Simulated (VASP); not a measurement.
# TaC (Fm-3m) in VASP: single point with PBE

Aim: the single point of TaC with PBE.

Everything below comes from runs of VASP 6.6.1. Logs are shortened: lines on timing, memory, paths and dates and some standing lists are left out, and cuts for length are marked.

### 1 The cell of the first run

Symmetry: Fm-3m, No. 225, cubic system. The conventional cell has a = 4.446 Å, b = 4.446 Å, c = 4.446 Å, α = 90.00°, β = 90.00°, γ = 90.00°. Ta (site symmetry m-3m) has 6 C at 2.22 Å within 2.9 Å. C (site symmetry m-3m) has 6 Ta at 2.22 Å within 2.9 Å.

### 2 Single point, PBE

POSCAR

```
TaC
1.0
    0.0000000000      2.2230000000      2.2230000000
    2.2230000000      0.0000000000      2.2230000000
    2.2230000000      2.2230000000      0.0000000000
Ta C
1 1
Direct
    0.0000000000      0.0000000000      0.0000000000
    0.5000000000      0.5000000000      0.5000000000
```

INCAR.step1

```
SYSTEM = TaC
PREC = Accurate
ENCUT = 520
EDIFF = 1E-6
ISMEAR = -1
SIGMA = 0.1
LREAL = .FALSE.
LASPH = .TRUE.
NELM = 120
ALGO = Normal
ISIF = 2
LWAVE = .FALSE.
LCHARG = .TRUE.
LMAXMIX = 4
GGA = PE
NBANDS = 14
GGA_COMPAT = .FALSE.
NEDOS = 2001
LORBIT = 11
```

KPOINTS.step1

```
Automatic mesh
0
G
  9 9 9
  0 0 0
```

INCAR.step2

```
SYSTEM = TaC
PREC = Accurate
ENCUT = 520
EDIFF = 1E-6
ISMEAR = -5
SIGMA = 0.1
LREAL = .FALSE.
LASPH = .TRUE.
NELM = 120
ALGO = Normal
ISIF = 2
LWAVE = .FALSE.
LCHARG = .FALSE.
LMAXMIX = 4
GGA = PE
LORBIT = 10
NBANDS = 14
NEDOS = 1001
ICHARG = 11
GGA_COMPAT = .FALSE.
```

KPOINTS.step2

```
Automatic mesh
0
G
  14 14 14
  0 0 0
```

Potentials or basis: VASP PAW PBE potentials, release 64 (Ta_pv, C).

Run with:

```sh
> cat potpaw_PBE.64/Ta_pv/POTCAR potpaw_PBE.64/C/POTCAR > POTCAR
> cp INCAR.step1 INCAR
> cp KPOINTS.step1 KPOINTS
> mpirun -np 1 vasp_std > vasp.out
> cp INCAR.step2 INCAR
> cp KPOINTS.step2 KPOINTS
> mpirun -np 1 vasp_std > vasp.out
```

OUTCAR:

```text
SYSTEM = TaC
   PREC = Accurate
   ENCUT = 520
   EDIFF = 1E-6
   ISMEAR = -5
   LREAL = .FALSE.
   LASPH = .TRUE.
   NELM = 120
   ISIF = 2
   GGA = PE
   LORBIT = 10
   ICHARG = 11

 ion  position               nearest neighbor table
   1  0.000  0.000  0.000-   2 2.22   2 2.22   2 2.22   2 2.22   2 2.22   2 2.22
   2  0.500  0.500  0.500-   1 2.22   1 2.22   1 2.22   1 2.22   1 2.22   1 2.22

  LATTYP: Found a face centered cubic cell.
 ALAT       =     4.4460000000

  Lattice vectors:

 A1 = (   0.0000000000,   2.2230000000,   2.2230000000)
 A2 = (   2.2230000000,   0.0000000000,   2.2230000000)
 A3 = (   2.2230000000,   2.2230000000,   0.0000000000)

Analysis of symmetry for initial positions (statically):
=====================================================================
 Subroutine PRICEL returns:
 Original cell was already a primitive cell.

 Routine SETGRP: Setting up the symmetry group for a
 face centered cubic supercell.

 Subroutine GETGRP returns: Found 48 space group operations
 (whereof 48 operations were pure point group operations)
 out of a pool of 48 trial point group operations.

The static configuration has the point symmetry O_h .

Analysis of symmetry for dynamics (positions and initial velocities):
=====================================================================
 Subroutine PRICEL returns:
 Original cell was already a primitive cell.

 Routine SETGRP: Setting up the symmetry group for a
 face centered cubic supercell.

 Subroutine GETGRP returns: Found 48 space group operations
 (whereof 48 operations were pure point group operations)
 out of a pool of 48 trial point group operations.

The dynamic configuration has the point symmetry O_h .

 Subroutine INISYM returns: Found 48 space group operations
 (whereof 48 operations are pure point group operations),
 and found     1 'primitive' translations

----------------------------------------------------------------------------------------

                                     Primitive cell

  volume of cell :      21.9709

  direct lattice vectors                    reciprocal lattice vectors
     0.000000000  2.223000000  2.223000000    -0.224921278  0.224921278  0.224921278
     2.223000000  0.000000000  2.223000000     0.224921278 -0.224921278  0.224921278
     2.223000000  2.223000000  0.000000000     0.224921278  0.224921278 -0.224921278

  length of vectors
     3.143796749  3.143796749  3.143796749     0.389575080  0.389575080  0.389575080

  position of ions in fractional coordinates (direct lattice)
     0.000000000  0.000000000  0.000000000
     0.500000000  0.500000000  0.500000000

  ion indices of the primitive-cell ions
   primitive index   ion index
                 1           1
                 2           2

----------------------------------------------------------------------------------------

 KPOINTS: Automatic mesh

Automatic generation of k-mesh.
 Grid dimensions read from file:
 generate k-points for:   14   14   14

 Generating k-lattice:

  Cartesian coordinates                     Fractional coordinates (reciprocal lattice)
    -0.016065806  0.016065806  0.016065806     0.071428571  0.000000000  0.000000000
     0.016065806 -0.016065806  0.016065806     0.000000000  0.071428571  0.000000000
     0.016065806  0.016065806 -0.016065806     0.000000000  0.000000000  0.071428571

  Length of vectors
     0.027826791  0.027826791  0.027826791

  Shift w.r.t. Gamma in fractional coordinates (k-lattice)
     0.000000000  0.000000000  0.000000000

 TETIRR: Found    389 inequivalent tetrahedra from    16464

 Subroutine IBZKPT returns following result:
 ===========================================

 Found    104 irreducible k-points:

 Following reciprocal coordinates:
            Coordinates               Weight
  0.000000  0.000000  0.000000      1.000000
  0.071429  0.000000  0.000000      8.000000
  0.142857  0.000000  0.000000      8.000000
  0.214286  0.000000  0.000000      8.000000
  0.285714  0.000000  0.000000      8.000000
  0.357143  0.000000  0.000000      8.000000
[... 16 lines left out ...]
  0.214286  0.142857  0.000000     24.000000
  0.285714  0.142857  0.000000     24.000000
 [... further k-points ...]
   k-points           NKPTS =    104   k-points in BZ     NKDIM =    104   number of bands    NBANDS=     14
   number of dos      NEDOS =   1001   number of ions     NIONS =      2
   total plane-waves  NPLWV =  13824
   dimension x,y,z NGX =    24 NGY =   24 NGZ =   24
   dimension x,y,z NGXF=    48 NGYF=   48 NGZF=   48
   ions per type =               1   1
   NGX,Y,Z   is equivalent  to a cutoff of  12.69, 12.69, 12.69 a.u.
   NGXF,Y,Z  is equivalent  to a cutoff of  25.38, 25.38, 25.38 a.u.
 SYSTEM =  TaC
   PREC   = accura    normal or accurate (medium, high low for compatibility)
   ISTART =      0    job   : 0-new  1-cont  2-samecut
   ICHARG =     11    charge: 1-file 2-atom 10-const
   ISPIN  =      1    spin polarized calculation?
   LNONCOLLINEAR =      F non collinear calculations
   LSORBIT =      F    spin-orbit coupling
   LASPH  =      T    aspherical Exc in radial PAW
   ENCUT  =  520.0 eV  38.22 Ry    6.18 a.u.   5.85  5.85  5.85*2*pi/ulx,y,z
   NELM   =    120;   NELMIN=  2; NELMDL=  0     # of ELM steps
   EDIFF  = 0.1E-05   stopping-criterion for ELM
   LREAL  =      F    real-space projection
   EDIFFG = 0.1E-04   stopping-criterion for IOM
   NSW    =      0    number of steps for IOM
   IBRION =     -1    ionic relax: 0-MD 1-quasi-New 2-CG
   NFREE  =      0    steps in history (QN), initial steepest desc. (CG)
   ISIF   =      2    stress and relaxation
   ISYM   =      2    0-nonsym 1-usesym 2-fastsym
   POTIM  = 0.5000    time-step for ionic-motion
   TEBEG  =    0.0;   TEEND  =   0.0 temperature during run
   PSTRESS=    0.0 pullay stress
   NELECT =      15.0000    total number of electrons
   NUPDOWN=      -1.0000    fix difference up-down
   EMIN   =  10.00;   EMAX   =-10.00  energy-range for DOS
   EFERMI =   0.00;   METHOD = LEGACY
   ISMEAR =    -5;   SIGMA  =   0.10  broadening in eV -4-tet -1-fermi 0-gaus
   EFERMI_NEDOS =   21; number of points for ismear=-14 and -15
   IALGO  =     38    algorithm
   IMIX   =      4    mixing-type and parameters
     AMIX     =   0.40;   BMIX     =  1.00
     AMIX_MAG =   1.60;   BMIX_MAG =  1.00
  volume/ion in A,a.u.               =      10.99        74.13
  Fermi-wavevector in a.u.,A,eV,Ry     =   1.441526  2.724089 28.272865  2.077997
  Thomas-Fermi vector in A             =   2.560148
   LORBIT       =     10    0 simple, 1 ext, 2 COOP (PROOUT), +10 PAW based schemes
   GGA     = PE    functional components
   LHFCALC =     F    Hartree Fock is set to
   AEXX    =    0.0000 exact exchange contribution
   IVDW    =     0    specifies the selected vdW correction
   LEPSILON=     F    determine dielectric tensor
   LRPA    =     F    only Hartree local field effects (RPA)
 non-spin polarized calculation
 Fermi weights with tetrahedron method with Bloechl corrections
  energy-cutoff  :      520.00
  volume of cell :       21.97
 maximum number of plane-waves:       609

 number of electron      15.0000001 magnetization

 Free energy of the ion-electron system (eV)
  ---------------------------------------------------
  ext. energy  EPLUGINS =         0.00000000
  ---------------------------------------------------
  free energy    TOTEN  =       -22.19043014 eV

  energy without entropy =      -22.19043014  energy(sigma->0) =      -22.19043014

 E-fermi :   8.4946     XC(G=0): -13.2356

 val. band max:        8.5305429187   @ k =  -0.2143   0.1429   0.0000
 cond. band min:       8.4152522652   @ k =   0.0714   0.0000   0.0000
 fundamental gap:     -0.1152906535
 Fermi energy:         8.4945754268

 k-point     1 :       0.0000    0.0000    0.0000
  band No.  band energies     occupation
      1     -26.5982      2.00000
      2     -26.5982      2.00000
      3     -26.5982      2.00000
      4      -6.3996      2.00000
      5       7.1117      2.00000
      6       7.1117      2.00000
      7       7.1117      2.00000
      8       7.9831      2.00000
      9       7.9831      1.99311
     10       7.9831      2.60201
     11       9.1178      0.00000
     12       9.1178      0.00000
     13      15.1134      0.00000
     14      18.5144      0.00000

 k-point     2 :       0.0714    0.0000    0.0000
  band No.  band energies     occupation
      1     -26.6366      2.00000
      2     -26.6020      2.00000
      3     -26.6020      2.00000
      4      -6.2538      2.00000
      5       6.3739      2.00000
      6       6.7519      2.00000
      7       6.7519      2.00000
      8       7.6026      2.00000
      9       7.6026      2.27369
     10       8.4153      0.66470
     11      10.1473      0.00000
     12      10.1473      0.00000
     13      15.3944      0.00000
     14      18.8827      0.00000

 k-point     3 :       0.1429    0.0000    0.0000
  band No.  band energies     occupation
      1     -26.7430      2.00000
      2     -26.6128      2.00000
      3     -26.6128      2.00000
      4      -5.8319      2.00000
      5       5.1538      2.00000
      6       5.7181      2.00000
      7       5.7181      2.00000
      8       7.8959      2.00001
      9       7.8959      2.34684
     10       8.8713     -0.00019
     11      11.7359      0.00000
     12      11.7359      0.00000
     13      16.0957      0.00000
     14      19.8725      0.00000
[... 324 lines left out ...]
 k-point    23 :       0.2143    0.1429    0.0000
  band No.  band energies     occupation
      1     -26.8294      2.00000
      2     -26.6697      2.00000
      3     -26.6618      2.00000
      4      -5.2435      2.00000
      5       3.4638      2.00000
      6       5.2995      2.00000
      7       5.8091      2.00000
      8       6.6952      2.00000
      9       9.4846      0.00000
     10      10.3914      0.00000
     11      11.0925      0.00000
     12      13.4578      0.00000
     13      17.7270      0.00000
     14      21.3377      0.00000

 k-point    24 :       0.2857    0.1429    0.0000
  band No.  band energies     occupation
      1     -26.9630      2.00000
      2     -26.6910      2.00000
      3     -26.6791      2.00000
      4      -4.6285      2.00000
      5       2.6607      2.00000
      6       4.4187      2.00000
      7       5.1170      2.00000
      8       7.2371      2.00000
      9       9.9955      0.00000
     10      10.8158      0.00000
     11      12.5214      0.00000
     12      14.7112      0.00000
     13      18.4242      0.00000
     14      21.4527      0.00000

 [... further k-points ...]
[... 5 lines left out ...]
  --------------------------------------------------------------------------------------
  -------------------------------------------------------------------------------------
  Total        1.0424673      1.0424673      1.0424673      0.0000000      0.0000000      0.0000000
  in kB       76.0194350     76.0194350     76.0194350      0.0000000      0.0000000      0.0000000
  external PRESSURE =      76.0194350 kB  Pullay stress =       0.0000000 kB

 VOLUME and BASIS-vectors are now :
 -----------------------------------------------------------------------------
  energy-cutoff  :      520.00
  volume of cell :       21.97
      direct lattice vectors                 reciprocal lattice vectors
     0.000000000  2.223000000  2.223000000    -0.224921278  0.224921278  0.224921278
     2.223000000  0.000000000  2.223000000     0.224921278 -0.224921278  0.224921278
     2.223000000  2.223000000  0.000000000     0.224921278  0.224921278 -0.224921278

 POSITION                                       TOTAL-FORCE (eV/Angst)
 -----------------------------------------------------------------------------------
      0.00000      0.00000      0.00000         0.000000     -0.000000      0.000000
      2.22300      2.22300      2.22300        -0.000000      0.000000     -0.000000
 -----------------------------------------------------------------------------------
    total drift:                                0.000000     -0.000000     -0.000000

  FREE ENERGIE OF THE ION-ELECTRON SYSTEM (eV)
  ---------------------------------------------------
  free  energy   TOTEN  =       -22.1904301403 eV

  energy  without entropy=      -22.1904301403  energy(sigma->0) =      -22.19043014

 total charge

# of ion       s       p       d       tot
------------------------------------------
    1        0.303   6.277   2.402   8.982
    2        0.866   1.588   0.000   2.454
--------------------------------------------------
tot          1.169   7.865   2.402  11.436
```

Wall time 30 s (1 thread of Intel Xeon Platinum 8259CL at 2.50GHz (Skylake/Cascade Lake), shared host); peak memory 0.15 GiB.

What came out:

```
Valence electrons inside the program's atomic spheres : Ta 8.98; C 2.45
```

Caveat: spin-orbit coupling is left out, which moves the levels of the heavy elements; an odd number of electrons without spin polarisation forces a metal; a magnetic or distorted state may lie lower.
